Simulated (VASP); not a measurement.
# BP (F-43m) in VASP: single point with PBE

Aim: the single point of BP with PBE.

All numbers are computed with VASP 6.6.1; they aren't measurements. Logs are shortened: lines on timing, memory, paths and dates and some standing lists are left out, and cuts for length are marked.

### 1 The cell of the first run

Symmetry: F-43m, No. 216, cubic system. Conventional cell: a = 4.548 Å, b = 4.548 Å, c = 4.548 Å, α = 90.00°, β = 90.00°, γ = 90.00°. B (site symmetry -43m) has 4 P at 1.97 Å within 2.6 Å. P (site symmetry -43m) has 4 B at 1.97 Å within 2.6 Å.

### 2 Single point, PBE

Input file INCAR:

```
PREC = Accurate
ENCUT = 500
EDIFF = 1E-6
ISMEAR = 0
SIGMA = 0.02
LREAL = F
LASPH = T
NELM = 120
ALGO = Normal
ISIF = 2
LWAVE = F
LCHARG = F
GGA = PE
NBANDS = 16
GGA_COMPAT = F
```

Input file KPOINTS:

```
regular mesh
0
Gamma
  8 6 8
```

Input file POSCAR:

```
BP
1.0
    3.2160328952      0.0000000000      0.0000000000
    0.0000000000      4.5481572677      0.0000000000
    0.0000000000      0.0000000000      3.2160328952
B P
2 2
Direct
    0.0000000000      0.0000000000      0.0000000000
    0.5000000000      0.5000000000      0.5000121000
    0.5000000000      0.2500000000      0.0000000000
    0.0000000000      0.7500000000      0.5000121000
```

Potentials or basis: VASP PAW PBE potentials, release 64 (B, P).

The run is started by

```
$ cat potpaw_PBE.64/B/POTCAR potpaw_PBE.64/P/POTCAR > POTCAR
$ mpirun -np 1 vasp_std > vasp.out
```

OUTCAR:

```text
PREC = Accurate
   ENCUT = 500
   EDIFF = 1E-6
   ISMEAR = 0
   LREAL = F
   LASPH = T
   NELM = 120
   ISIF = 2
   GGA = PE

 ion  position               nearest neighbor table
   1  0.000  0.000  0.000-   4 1.97   3 1.97   3 1.97   4 1.97
   2  0.500  0.500  0.500-   3 1.97   4 1.97   4 1.97   3 1.97
   3  0.500  0.250  0.000-   2 1.97   1 1.97   1 1.97   2 1.97
   4  0.000  0.750  0.500-   1 1.97   2 1.97   2 1.97   1 1.97

  LATTYP: Found a simple tetragonal cell.
 ALAT       =     3.2160328952
 C/A-ratio  =     1.4142135407

  Lattice vectors:

 A1 = (  -3.2160328952,   0.0000000000,   0.0000000000)
 A2 = (   0.0000000000,   0.0000000000,   3.2160328952)
 A3 = (   0.0000000000,   4.5481572677,   0.0000000000)

Analysis of symmetry for initial positions (statically):
=====================================================================
 Subroutine PRICEL returns:
 Original cell was already a primitive cell.

 Routine SETGRP: Setting up the symmetry group for a
 simple tetragonal supercell.

 Subroutine GETGRP returns: Found  4 space group operations
 (whereof  2 operations were pure point group operations)
 out of a pool of 16 trial point group operations.

The static configuration has the point symmetry C_1h.
 The point group associated with its full space group is C_2v.

Analysis of symmetry for dynamics (positions and initial velocities):
=====================================================================
 Subroutine PRICEL returns:
 Original cell was already a primitive cell.

 Routine SETGRP: Setting up the symmetry group for a
 simple tetragonal supercell.

 Subroutine GETGRP returns: Found  4 space group operations
 (whereof  2 operations were pure point group operations)
 out of a pool of 16 trial point group operations.

The dynamic configuration has the point symmetry C_1h.
 The point group associated with its full space group is C_2v.

 Subroutine INISYM returns: Found  4 space group operations
 (whereof  2 operations are pure point group operations),
 and found     1 'primitive' translations

----------------------------------------------------------------------------------------

                                     Primitive cell

  volume of cell :      47.0410

  direct lattice vectors                    reciprocal lattice vectors
     3.216032895  0.000000000  0.000000000     0.310942093  0.000000000  0.000000000
     0.000000000  4.548157268  0.000000000     0.000000000  0.219869266  0.000000000
     0.000000000  0.000000000  3.216032895     0.000000000  0.000000000  0.310942093

  length of vectors
     3.216032895  4.548157268  3.216032895     0.310942093  0.219869266  0.310942093

  position of ions in fractional coordinates (direct lattice)
     0.000000000  0.000000000  0.000000000
     0.500000000  0.500000000  0.500012100
     0.500000000  0.250000000  0.000000000
     0.000000000  0.750000000  0.500012100

  ion indices of the primitive-cell ions
   primitive index   ion index
                 1           1
                 2           2
                 3           3
                 4           4

----------------------------------------------------------------------------------------

 KPOINTS: regular mesh

Automatic generation of k-mesh.
 Grid dimensions read from file:
 generate k-points for:    8    6    8

 Generating k-lattice:

  Cartesian coordinates                     Fractional coordinates (reciprocal lattice)
     0.038867762  0.000000000  0.000000000     0.125000000  0.000000000  0.000000000
     0.000000000  0.036644878  0.000000000     0.000000000  0.166666667  0.000000000
     0.000000000  0.000000000  0.038867762     0.000000000  0.000000000  0.125000000

  Length of vectors
     0.038867762  0.036644878  0.038867762

  Shift w.r.t. Gamma in fractional coordinates (k-lattice)
     0.000000000  0.000000000  0.000000000

 Subroutine IBZKPT returns following result:
 ===========================================

 Found    100 irreducible k-points:

 Following reciprocal coordinates:
            Coordinates               Weight
  0.000000  0.000000  0.000000      1.000000
  0.125000  0.000000  0.000000      2.000000
  0.000000  0.000000 -0.125000      2.000000
  0.250000  0.000000  0.000000      2.000000
  0.000000  0.000000 -0.250000      2.000000
  0.375000  0.000000  0.000000      2.000000
[... 16 lines left out ...]
  0.000000  0.333333 -0.250000      4.000000
  0.375000  0.333333  0.000000      4.000000
 [... further k-points ...]
   k-points           NKPTS =    100   k-points in BZ     NKDIM =    100   number of bands    NBANDS=     16
   number of dos      NEDOS =    301   number of ions     NIONS =      4
   total plane-waves  NPLWV =  20736
   dimension x,y,z NGX =    24 NGY =   36 NGZ =   24
   dimension x,y,z NGXF=    48 NGYF=   72 NGZF=   48
   ions per type =               2   2
   NGX,Y,Z   is equivalent  to a cutoff of  12.41, 13.16, 12.41 a.u.
   NGXF,Y,Z  is equivalent  to a cutoff of  24.81, 26.32, 24.81 a.u.
 SYSTEM =  unknown system
   PREC   = accura    normal or accurate (medium, high low for compatibility)
   ISTART =      0    job   : 0-new  1-cont  2-samecut
   ICHARG =      2    charge: 1-file 2-atom 10-const
   ISPIN  =      1    spin polarized calculation?
   LNONCOLLINEAR =      F non collinear calculations
   LSORBIT =      F    spin-orbit coupling
   LASPH  =      T    aspherical Exc in radial PAW
   ENCUT  =  500.0 eV  36.75 Ry    6.06 a.u.   5.86  8.29  5.86*2*pi/ulx,y,z
   NELM   =    120;   NELMIN=  2; NELMDL= -5     # of ELM steps
   EDIFF  = 0.1E-05   stopping-criterion for ELM
   LREAL  =      F    real-space projection
   EDIFFG = 0.1E-04   stopping-criterion for IOM
   NSW    =      0    number of steps for IOM
   IBRION =     -1    ionic relax: 0-MD 1-quasi-New 2-CG
   NFREE  =      0    steps in history (QN), initial steepest desc. (CG)
   ISIF   =      2    stress and relaxation
   ISYM   =      2    0-nonsym 1-usesym 2-fastsym
   POTIM  = 0.5000    time-step for ionic-motion
   TEBEG  =    0.0;   TEEND  =   0.0 temperature during run
   PSTRESS=    0.0 pullay stress
   NELECT =      16.0000    total number of electrons
   NUPDOWN=      -1.0000    fix difference up-down
   EMIN   =  10.00;   EMAX   =-10.00  energy-range for DOS
   EFERMI =   0.00;   METHOD = LEGACY
   ISMEAR =     0;   SIGMA  =   0.02  broadening in eV -4-tet -1-fermi 0-gaus
   EFERMI_NEDOS =   21; number of points for ismear=-14 and -15
   IALGO  =     38    algorithm
   IMIX   =      4    mixing-type and parameters
     AMIX     =   0.40;   BMIX     =  1.00
     AMIX_MAG =   1.60;   BMIX_MAG =  1.00
  volume/ion in A,a.u.               =      11.76        79.36
  Fermi-wavevector in a.u.,A,eV,Ry     =   1.142763  2.159508 17.767934  1.305906
  Thomas-Fermi vector in A             =   2.279460
   LORBIT       =      0    0 simple, 1 ext, 2 COOP (PROOUT), +10 PAW based schemes
   GGA     = PE    functional components
   LHFCALC =     F    Hartree Fock is set to
   AEXX    =    0.0000 exact exchange contribution
   IVDW    =     0    specifies the selected vdW correction
   LEPSILON=     F    determine dielectric tensor
   LRPA    =     F    only Hartree local field effects (RPA)
 non-spin polarized calculation
 Gauss-broadening in eV      SIGMA  =   0.02
  energy-cutoff  :      500.00
  volume of cell :       47.04
 maximum number of plane-waves:      1220
 NGX is ok and might be reduce to    24

 number of electron      15.9999996 magnetization

 Free energy of the ion-electron system (eV)
  ---------------------------------------------------
  ext. energy  EPLUGINS =         0.00000000
  ---------------------------------------------------
  free energy    TOTEN  =       -25.86026481 eV

  energy without entropy =      -25.86026481  energy(sigma->0) =      -25.86026481

 E-fermi :   7.5091     XC(G=0): -10.8783

 val. band max:        7.3538135708   @ k =   0.0000   0.0000   0.0000
 cond. band min:       8.5985996054   @ k =   0.0000   0.1667   0.0000
 fundamental gap:      1.2447860347
 Fermi energy:         7.5091184846

 k-point     1 :       0.0000    0.0000    0.0000
  band No.  band energies     occupation
      1      -8.0469      2.00000
      2      -3.2279      2.00000
      3      -1.1945      2.00000
      4       3.2637      2.00000
      5       3.2637      2.00000
      6       7.3538      2.00000
[... 8 lines left out ...]
     15      18.8216      0.00000
     16      19.4150      0.00000

 k-point     2 :       0.1250    0.0000    0.0000
  band No.  band energies     occupation
      1      -7.8602      2.00000
      2      -3.1699      2.00000
      3      -1.0788      2.00000
      4       2.3298      2.00000
      5       3.4189      2.00000
      6       6.2334      2.00000
[... 8 lines left out ...]
     15      18.3915      0.00000
     16      18.6672      0.00000

 k-point     3 :       0.0000    0.0000   -0.1250
  band No.  band energies     occupation
      1      -7.8602      2.00000
      2      -3.1699      2.00000
      3      -1.0788      2.00000
      4       2.3298      2.00000
      5       3.4189      2.00000
      6       6.2334      2.00000
[... 8 lines left out ...]
     15      18.3915      0.00000
     16      18.6672      0.00000

 k-point     4 :       0.2500    0.0000    0.0000
  band No.  band energies     occupation
      1      -7.3067      2.00000
      2      -3.2335      2.00000
      3      -0.7797      2.00000
      4       1.1736      2.00000
      5       3.8710      2.00000
      6       4.3100      2.00000
[... 8 lines left out ...]
     15      17.0458      0.00000
     16      17.1851      0.00000

 k-point     5 :       0.0000    0.0000   -0.2500
  band No.  band energies     occupation
      1      -7.3067      2.00000
      2      -3.2335      2.00000
      3      -0.7797      2.00000
      4       1.1736      2.00000
      5       3.8710      2.00000
      6       4.3100      2.00000
[... 8 lines left out ...]
     15      17.0458      0.00000
     16      17.1851      0.00000

 k-point     6 :       0.3750    0.0000    0.0000
  band No.  band energies     occupation
      1      -6.4112      2.00000
      2      -4.0013      2.00000
      3      -0.2038      2.00000
      4       1.2160      2.00000
      5       2.4597      2.00000
      6       3.5032      2.00000
[... 8 lines left out ...]
     15      16.2685      0.00000
     16      16.8362      0.00000

 k-point     7 :       0.0000    0.0000   -0.3750
  band No.  band energies     occupation
      1      -6.4112      2.00000
      2      -4.0013      2.00000
      3      -0.2038      2.00000
      4       1.2160      2.00000
      5       2.4597      2.00000
      6       3.5032      2.00000
[... 8 lines left out ...]
     15      16.2685      0.00000
     16      16.8362      0.00000

 k-point     8 :       0.5000    0.0000    0.0000
  band No.  band energies     occupation
      1      -5.2412      2.00000
      2      -5.2412      2.00000
      3       0.9072      2.00000
      4       0.9072      2.00000
      5       2.1464      2.00000
      6       2.1464      2.00000
[... 8 lines left out ...]
     15      16.0607      0.00000
     16      16.0607      0.00000

 k-point     9 :       0.0000    0.0000    0.5000
  band No.  band energies     occupation
      1      -5.2413      2.00000
      2      -5.2410      2.00000
      3       0.9070      2.00000
      4       0.9074      2.00000
      5       2.1463      2.00000
      6       2.1465      2.00000
[... 8 lines left out ...]
     15      16.0607      0.00000
     16      16.0607      0.00000
[... 172 lines left out ...]
 k-point    19 :       0.0000    0.3333    0.0000
  band No.  band energies     occupation
      1      -7.3858      2.00000
      2      -5.4721      2.00000
      3       1.7643      2.00000
      4       3.8844      2.00000
      5       3.8844      2.00000
      6       5.4136      2.00000
[... 8 lines left out ...]
     15      16.9203      0.00000
     16      16.9203      0.00000

 k-point    20 :       0.1250    0.3333    0.0000
  band No.  band energies     occupation
      1      -7.2045      2.00000
      2      -5.3167      2.00000
      3       1.3622      2.00000
      4       3.4026      2.00000
      5       3.8866      2.00000
      6       4.0245      2.00000
[... 8 lines left out ...]
     15      16.1736      0.00000
     16      16.2297      0.00000

 k-point    21 :       0.0000    0.3333   -0.1250
  band No.  band energies     occupation
      1      -7.2045      2.00000
      2      -5.3167      2.00000
      3       1.3622      2.00000
      4       3.4026      2.00000
      5       3.8866      2.00000
      6       4.0245      2.00000
[... 8 lines left out ...]
     15      16.1736      0.00000
     16      16.2297      0.00000

 k-point    22 :       0.2500    0.3333    0.0000
  band No.  band energies     occupation
      1      -6.6722      2.00000
      2      -4.9001      2.00000
      3      -0.0102      2.00000
      4       1.8961      2.00000
      5       3.4219      2.00000
      6       4.4215      2.00000
[... 8 lines left out ...]
     15      14.7871      0.00000
     16      16.6569      0.00000

 k-point    23 :       0.0000    0.3333   -0.2500
  band No.  band energies     occupation
      1      -6.6722      2.00000
      2      -4.9001      2.00000
      3      -0.0102      2.00000
      4       1.8961      2.00000
      5       3.4219      2.00000
      6       4.4215      2.00000
[... 8 lines left out ...]
     15      14.7871      0.00000
     16      16.6569      0.00000

 k-point    24 :       0.3750    0.3333    0.0000
  band No.  band energies     occupation
      1      -5.8394      2.00000
      2      -4.5100      2.00000
      3      -1.2668      2.00000
      4       0.0911      2.00000
      5       4.0261      2.00000
      6       4.9923      2.00000
[... 8 lines left out ...]
     15      17.1558      0.00000
     16      17.4493      0.00000

 [... further k-points ...]
[... 5 lines left out ...]
  --------------------------------------------------------------------------------------
  -------------------------------------------------------------------------------------
  Total       -0.0498742     -0.0635788     -0.0498746      0.0000000      0.0000000      0.0000000
  in kB       -1.6986749     -2.1654408     -1.6986861      0.0000000      0.0000000      0.0000000
  external PRESSURE =      -1.8542673 kB  Pullay stress =       0.0000000 kB

 VOLUME and BASIS-vectors are now :
 -----------------------------------------------------------------------------
  energy-cutoff  :      500.00
  volume of cell :       47.04
      direct lattice vectors                 reciprocal lattice vectors
     3.216032895  0.000000000  0.000000000     0.310942093  0.000000000  0.000000000
     0.000000000  4.548157268  0.000000000     0.000000000  0.219869266  0.000000000
     0.000000000  0.000000000  3.216032895     0.000000000  0.000000000  0.310942093

 POSITION                                       TOTAL-FORCE (eV/Angst)
 -----------------------------------------------------------------------------------
      0.00000      0.00000      0.00000         0.000000      0.000000      0.000522
      1.60802      2.27408      1.60806         0.000000      0.000000     -0.000522
      1.60802      1.13704      0.00000         0.000000     -0.000000      0.000574
      0.00000      3.41112      1.60806         0.000000     -0.000000     -0.000574
 -----------------------------------------------------------------------------------
    total drift:                               -0.000000     -0.000000     -0.000000

  FREE ENERGIE OF THE ION-ELECTRON SYSTEM (eV)
  ---------------------------------------------------
  free  energy   TOTEN  =       -25.8602648054 eV

  energy  without entropy=      -25.8602648054  energy(sigma->0) =      -25.86026481
```

Run time: 42 s. Hardware: 1 thread of Intel Xeon 8481C, shared host; peak memory 0.19 GiB.

Results:

```
Free energy            : -25.8603 eV
Pressure               : -0.2 GPa
Band gap on the k mesh : 1.24 eV
```
